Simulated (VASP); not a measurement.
A run of VASP 6.6.1 is set up as follows.

INCAR

```
ALGO = Normal
DIPOL = 0.5 0.5 0.500
EDIFF = 1E-6
ENCUT = 400
GGA = PE
GGA_COMPAT = F
IDIPOL = 3
ISIF = 2
ISMEAR = 0
IVDW = 12
LASPH = T
LCHARG = F
LDIPOL = T
LREAL = F
LWAVE = F
NBANDS = 20
NELM = 120
NELMDL = -8
PREC = Accurate
SIGMA = 0.1
```

File KPOINTS:

```
k-points
0
Gamma
  15 15 1
```

The input POSCAR:

```
WSe2
1.0
    3.1570000000      0.0000000000      0.0000000000
   -1.5785000000      2.7340421997      0.0000000000
    0.0000000000      0.0000000000     32.0000000000
W Se
1 2
Direct
    0.0000000000      0.0000000000      0.5000000000
    0.3333333333      0.6666666667      0.5543437500
    0.6666666667      0.3333333333      0.4456562500
```

Potentials or basis: VASP PAW PBE potentials, release 64 (W_sv, Se).

The run is started by

```bash
$ cat potpaw_PBE.64/W_sv/POTCAR potpaw_PBE.64/Se/POTCAR > POTCAR
$ mpirun -np 1 vasp_std > vasp.out
```

Q: Estimate the largest force.

A: 0.706 eV/Å.

Q: What does it give for the band gap on the k mesh?

A: Zero (bands 13 and 14 overlap by 0.44 eV).

Q: What does it give for the dispersion energy per atom?

A: -0.362 eV.

Forces on the atoms (eV/Å):
```
W    0.000  0.000  0.000
Se   0.000  0.000  0.706
Se   0.000  0.000 -0.706
```

Caveat: spin-orbit coupling is left out, which moves the levels of the heavy elements.

The PBE+D3(BJ) single point behind this (3 atoms in its input) took 5.2 min of wall time on one MPI rank of Intel Xeon 8481C. The host was shared, so the time is rough.
